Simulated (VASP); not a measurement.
# Si3Ni4 (P1) in VASP: single point with PBE

Aim: the single point of Si3Ni4 with PBE.

Everything below comes from runs of VASP 6.6.1. Logs are shortened: lines on timing, memory, paths and dates and some standing lists are left out, and cuts for length are marked.

### Step 1. The cell of the first run

The typed cell holds 14 atoms: a = 6.022 Å, b = 6.557 Å, c = 6.309 Å, α = 55.93°, β = 61.61°, γ = 59.98°.

### Step 2. Single point, PBE (atoms taken out)

File INCAR:

```
  PREC = Accurate
  ENCUT = 520
  EDIFF = 1E-7
  ISMEAR = 0
  SIGMA = 0.1
  LREAL = False
  LASPH = True
  NELM = 60
  ALGO = Fast
  ISIF = 2
  LWAVE = False
  LCHARG = False
  GGA = PE
  NBANDS = 65
  KPAR = 2
```

File KPOINTS:

```
Automatic mesh
0
Gamma
  7 7 7
```

File POSCAR:

```
Si3Ni4
1.0
   -6.0202420000      0.1354260000     -0.0818980000
   -3.1454520000      3.1440580000     -4.8183220000
   -3.0010270000     -2.8912400000     -4.7371010000
Si Ni
6 8
Direct
    0.7015035523      0.3438687128      0.7975057396
    0.1387089266      0.2915028188      0.8603810736
    0.6388057037      0.7915354549      0.3602663206
    0.2014292014      0.8439733152      0.2973854038
    0.1147880939      0.4479962838      0.3846093935
    0.6147821124      0.9479855626      0.8846142068
    0.4505349799      0.6069531043      0.0476511436
    0.8762304273      0.5406667276      0.1227799436
    0.3760701254      0.0405699258      0.6229537394
    0.9505535627      0.1069299074      0.5476968784
    0.8584612810      0.7002931951      0.6407245179
    0.2818245128      0.6495178232      0.7168411111
    0.7816442280      0.1495132793      0.2170973656
    0.3584244367      0.2003356675      0.1407179602
```

Potentials or basis: VASP PAW PBE potentials, release 64 (Si, Ni).

Run with:

```bash
$ cat potpaw_PBE.64/Si/POTCAR potpaw_PBE.64/Ni/POTCAR > POTCAR
$ mpirun -np 2 vasp_std > vasp.out
```

OUTCAR:

```text
PREC = Accurate
   ENCUT = 520
   EDIFF = 1E-7
   ISMEAR = 0
   LREAL = False
   LASPH = True
   NELM = 60
   ISIF = 2
   GGA = PE

 ion  position               nearest neighbor table
   1  0.702  0.344  0.798-  14 2.29  10 2.30  12 2.38  13 2.38   7 2.43  11 2.46   6 2.61   5 2.64
                             2 2.67   3 2.68
   2  0.139  0.292  0.860-   9 2.32  14 2.34  11 2.34  13 2.37   8 2.42  12 2.44   6 2.62   5 2.63
                             1 2.67   4 2.68
   3  0.639  0.792  0.360-   8 2.32  11 2.34  14 2.34  12 2.37   9 2.42  13 2.44   5 2.62   6 2.63
                             4 2.67   1 2.68
   4  0.201  0.844  0.297-  11 2.29   7 2.30  13 2.38  12 2.38  10 2.43  14 2.46   5 2.61   6 2.64
                             3 2.67   2 2.68
   5  0.115  0.448  0.385-   7 2.29   9 2.33   8 2.33  14 2.33  10 2.39  11 2.41   4 2.61   3 2.62
                             2 2.63   1 2.64
   6  0.615  0.948  0.885-  10 2.29   8 2.33   9 2.33  11 2.33   7 2.39  14 2.41   1 2.61   2 2.62
                             3 2.63   4 2.64
   7  0.451  0.607  0.048-   5 2.29   4 2.30   6 2.39   1 2.43  12 2.56  13 2.56  11 2.60   8 2.61
                             9 2.61  14 2.68
   8  0.876  0.541  0.123-   3 2.32   6 2.33   5 2.33   2 2.42  13 2.59  12 2.60   7 2.61  10 2.61
                            14 2.64  11 2.64
   9  0.376  0.041  0.623-   2 2.32   5 2.33   6 2.33   3 2.42  12 2.59  13 2.60  10 2.61   7 2.61
                            11 2.64  14 2.64
  10  0.951  0.107  0.548-   6 2.29   1 2.30   5 2.39   4 2.43  13 2.56  12 2.56  14 2.60   9 2.61
                             8 2.61  11 2.68
  11  0.858  0.700  0.641-   4 2.29   6 2.33   3 2.34   2 2.34   5 2.41   1 2.46   7 2.60   9 2.64
                            12 2.64   8 2.64  13 2.65  10 2.68
  12  0.282  0.650  0.717-   3 2.37   1 2.38   4 2.38   2 2.44   7 2.56  10 2.56   9 2.59   8 2.60
                            11 2.64  14 2.65
  13  0.782  0.150  0.217-   2 2.37   4 2.38   1 2.38   3 2.44  10 2.56   7 2.56   8 2.59   9 2.60
                            14 2.64  11 2.65
  14  0.358  0.200  0.141-   1 2.29   5 2.33   2 2.34   3 2.34   6 2.41   4 2.46  10 2.60   8 2.64
                            13 2.64   9 2.64  12 2.65   7 2.68

  LATTYP: Found a triclinic cell.
 ALAT       =     6.0375721429
 B/A-ratio  =     1.3791449193
 C/A-ratio  =     1.0860445306
 COS(alpha) =     0.0011754389
 COS(beta)  =     0.5006708857
 COS(gamma) =     0.6914016349

  Lattice vectors:

 A1 = (  -0.1444250000,   6.0352980000,  -0.0812210000)
 A2 = (   5.8758170000,   5.8998720000,   0.0006770000)
 A3 = (  -3.1454520000,   3.1440580000,  -4.8183220000)

Analysis of symmetry for initial positions (statically):
=====================================================================
 Subroutine PRICEL returns:
 Original cell was already a primitive cell.

 Routine SETGRP: Setting up the symmetry group for a
 triclinic supercell.

 Subroutine GETGRP returns: Found  1 space group operations
 (whereof  1 operations were pure point group operations)
 out of a pool of  2 trial point group operations.

The static configuration has the point symmetry C_1 .

Analysis of symmetry for dynamics (positions and initial velocities):
=====================================================================
 Subroutine PRICEL returns:
 Original cell was already a primitive cell.

 Routine SETGRP: Setting up the symmetry group for a
 triclinic supercell.

 Subroutine GETGRP returns: Found  1 space group operations
 (whereof  1 operations were pure point group operations)
 out of a pool of  2 trial point group operations.

The dynamic configuration has the point symmetry C_1 .

 Subroutine INISYM returns: Found  1 space group operations
 (whereof  1 operations are pure point group operations),
 and found     1 'primitive' translations

----------------------------------------------------------------------------------------

                                     Primitive cell

  volume of cell :     171.9542

  direct lattice vectors                    reciprocal lattice vectors
    -6.020242000  0.135426000 -0.081898000    -0.167629827 -0.002561202  0.107759300
    -3.145452000  3.144058000 -4.818322000     0.005107835  0.164420080 -0.103587967
    -3.001027000 -2.891240000 -4.737101000    -0.002297322 -0.167194901 -0.107598527

  length of vectors
[... 50 lines left out ...]
  Length of vectors
     0.028470674  0.027771120  0.028405538

  Shift w.r.t. Gamma in fractional coordinates (k-lattice)
     0.000000000  0.000000000  0.000000000

 Subroutine IBZKPT returns following result:
 ===========================================

 Found    172 irreducible k-points:

 Following reciprocal coordinates:
            Coordinates               Weight
  0.000000  0.000000  0.000000      1.000000
  0.142857  0.000000 -0.000000      2.000000
  0.285714  0.000000  0.000000      2.000000
  0.428571  0.000000 -0.000000      2.000000
 -0.000000  0.142857  0.000000      2.000000
  0.142857  0.142857 -0.000000      2.000000
[... 16 lines left out ...]
 -0.428571  0.428571  0.000000      2.000000
 -0.285714  0.428571  0.000000      2.000000
 [... further k-points ...]
   k-points           NKPTS =    172   k-points in BZ     NKDIM =    172   number of bands    NBANDS=     65
   number of dos      NEDOS =    301   number of ions     NIONS =     14
   total plane-waves  NPLWV = 115200
   dimension x,y,z NGX =    48 NGY =   50 NGZ =   48
   dimension x,y,z NGXF=    96 NGYF=  100 NGZF=   96
   ions per type =               6   8
   NGX,Y,Z   is equivalent  to a cutoff of  13.25, 12.68, 12.65 a.u.
   NGXF,Y,Z  is equivalent  to a cutoff of  26.50, 25.35, 25.30 a.u.
 SYSTEM =  unknown system
   PREC   = accura    normal or accurate (medium, high low for compatibility)
   ISTART =      0    job   : 0-new  1-cont  2-samecut
   ICHARG =      2    charge: 1-file 2-atom 10-const
   ISPIN  =      1    spin polarized calculation?
   LNONCOLLINEAR =      F non collinear calculations
   LSORBIT =      F    spin-orbit coupling
   LASPH  =      T    aspherical Exc in radial PAW
   ENCUT  =  520.0 eV  38.22 Ry    6.18 a.u.  11.20 12.19 11.73*2*pi/ulx,y,z
   NELM   =     60;   NELMIN=  2; NELMDL= -5     # of ELM steps
   EDIFF  = 0.1E-06   stopping-criterion for ELM
   LREAL  =      F    real-space projection
   EDIFFG = 0.1E-05   stopping-criterion for IOM
   NSW    =      0    number of steps for IOM
   IBRION =     -1    ionic relax: 0-MD 1-quasi-New 2-CG
   NFREE  =      0    steps in history (QN), initial steepest desc. (CG)
   ISIF   =      2    stress and relaxation
   ISYM   =      2    0-nonsym 1-usesym 2-fastsym
   POTIM  = 0.5000    time-step for ionic-motion
   TEBEG  =    0.0;   TEEND  =   0.0 temperature during run
   PSTRESS=    0.0 pullay stress
   NELECT =     104.0000    total number of electrons
   NUPDOWN=      -1.0000    fix difference up-down
   EMIN   =  10.00;   EMAX   =-10.00  energy-range for DOS
   EFERMI =   0.00;   METHOD = LEGACY
   ISMEAR =     0;   SIGMA  =   0.10  broadening in eV -4-tet -1-fermi 0-gaus
   EFERMI_NEDOS =   21; number of points for ismear=-14 and -15
   IALGO  =     68    algorithm
   IMIX   =      4    mixing-type and parameters
     AMIX     =   0.40;   BMIX     =  1.00
     AMIX_MAG =   1.60;   BMIX_MAG =  1.00
  volume/ion in A,a.u.               =      12.28        82.89
  Fermi-wavevector in a.u.,A,eV,Ry     =   1.384464  2.616258 26.078845  1.916741
  Thomas-Fermi vector in A             =   2.508966
   LORBIT       =      0    0 simple, 1 ext, 2 COOP (PROOUT), +10 PAW based schemes
   GGA     = PE    functional components
   LHFCALC =     F    Hartree Fock is set to
   AEXX    =    0.0000 exact exchange contribution
   IVDW    =     0    specifies the selected vdW correction
   LEPSILON=     F    determine dielectric tensor
   LRPA    =     F    only Hartree local field effects (RPA)
 non-spin polarized calculation
 RMM-DIIS sequential band-by-band and
 Gauss-broadening in eV      SIGMA  =   0.10
  energy-cutoff  :      520.00
  volume of cell :      171.95
 maximum number of plane-waves:      4653
 NGX is ok and might be reduce to    48

 number of electron     104.0000004 magnetization

 Free energy of the ion-electron system (eV)
  ---------------------------------------------------
  ext. energy  EPLUGINS =         0.00000000
  ---------------------------------------------------
  free energy    TOTEN  =       -80.69267282 eV

  energy without entropy =      -80.65496610  energy(sigma->0) =      -80.67381946

 E-fermi :   9.5744     XC(G=0): -12.1282

 val. band max:        9.5737165909   @ k =   0.2857   0.4286   0.4286
 cond. band min:       9.5777891703   @ k =  -0.0000   0.4286   0.1429
 fundamental gap:      0.0040725795
 Fermi energy:         9.5743752934

 k-point     1 :       0.0000    0.0000    0.0000
  band No.  band energies     occupation
      1      -3.1271      2.00000
      2       0.2145      2.00000
      3       0.8246      2.00000
      4       1.0318      2.00000
      5       1.9214      2.00000
      6       2.6146      2.00000
[... 1597 lines left out ...]
     63      13.8889      0.00000
     64      14.2516      0.00000

 [... further k-points ...]

 [bands above 64 left out]

------------------------ aborting loop because EDIFF is reached ----------------------------------------

  FORCE on cell =-STRESS in cart. coord.  units (eV):
  Direction    XX          YY          ZZ          XY          YZ          ZX
  --------------------------------------------------------------------------------------
  -------------------------------------------------------------------------------------
  Total        0.3821606      0.2222446     -0.0193439      0.0352708      0.0280486     -0.0257761
  in kB        3.5607688      2.0707572     -0.1802365      0.3286350      0.2613419     -0.2401680
  external PRESSURE =       1.8170965 kB  Pullay stress =       0.0000000 kB

 VOLUME and BASIS-vectors are now :
 -----------------------------------------------------------------------------
  energy-cutoff  :      520.00
  volume of cell :      171.95
      direct lattice vectors                 reciprocal lattice vectors
    -6.020242000  0.135426000 -0.081898000    -0.167629827 -0.002561202  0.107759300
    -3.145452000  3.144058000 -4.818322000     0.005107835  0.164420080 -0.103587967
    -3.001027000 -2.891240000 -4.737101000    -0.002297322 -0.167194901 -0.107598527

 POSITION                                       TOTAL-FORCE (eV/Angst)
 -----------------------------------------------------------------------------------
     -7.69818     -1.12964     -5.49219        -0.000814      0.003644     -0.010964
     -4.33400     -1.55228     -5.49163        -0.006754      0.008948      0.000471
     -7.41667      1.53353     -5.57281        -0.006518      0.007773     -0.000436
     -4.75979      1.82097     -5.49178        -0.001903      0.001134     -0.011181
     -3.25443      0.31207     -3.98992         0.010568     -0.012593     -0.012246
     -9.33773      0.50615     -8.80856         0.011230     -0.010868     -0.012161
     -4.76447      1.83154     -3.18712        -0.027462      0.020915      0.018886
     -7.34423      1.46357     -3.25849         0.007481     -0.009746      0.059347
     -4.26114     -1.62262     -3.17727         0.006514     -0.007967      0.059969
     -7.70256     -1.11860     -3.18757        -0.026774      0.021904      0.018809
     -9.29371      0.46553     -6.47972         0.006704     -0.001060     -0.035347
     -5.89094      0.00773     -6.54842         0.010738     -0.011597     -0.021285
     -5.82749     -0.05175     -1.81283         0.010818     -0.008740     -0.019324
     -3.21025      0.27156     -1.66123         0.006173     -0.001746     -0.034540
 -----------------------------------------------------------------------------------
    total drift:                               -0.000306      0.000316      0.000415

  FREE ENERGIE OF THE ION-ELECTRON SYSTEM (eV)
  ---------------------------------------------------
  free  energy   TOTEN  =       -80.6926728223 eV

  energy  without entropy=      -80.6549660989  energy(sigma->0) =      -80.67381946
```

Run time: 21 min. Hardware: 2 MPI ranks of AMD EPYC 9R45 (Zen 5), shared host; peak memory 1.3 GiB.

Results:

| Item | Value |
| --- | --- |
| Free energy | -80.6927 eV |
| Pressure | 0.2 GPa |
| Largest force | 0.061 eV/Å |
| Band gap on the k mesh | zero (bands 52 and 53 overlap by 0.81 eV) |

Forces in eV/Å, atoms in the order of the input:
```
Si  -0.001  0.004 -0.011
Si  -0.007  0.009  0.000
Si  -0.007  0.008  0.000
Si  -0.002  0.001 -0.011
Si   0.011 -0.013 -0.012
Si   0.011 -0.011 -0.012
Ni  -0.027  0.021  0.019
Ni   0.007 -0.010  0.059
Ni   0.007 -0.008  0.060
Ni  -0.027  0.022  0.019
Ni   0.007 -0.001 -0.035
Ni   0.011 -0.012 -0.021
Ni   0.011 -0.009 -0.019
Ni   0.006 -0.002 -0.035
```

Levels at points of the mesh, in eV from the Fermi level:
| k point | band 49 | band 50 | band 51 | band 52 | band 53 | band 54 | band 55 | band 56 |
| --- | --- | --- | --- | --- | --- | --- | --- | --- |
| (0.00, 0.00, 0.00) | -0.73 | -0.63 | -0.58 | -0.46 | -0.37 | -0.23 | 0.28 | 2.52 |

Caveat: the cell differs from its parent crystal (atoms taken out).
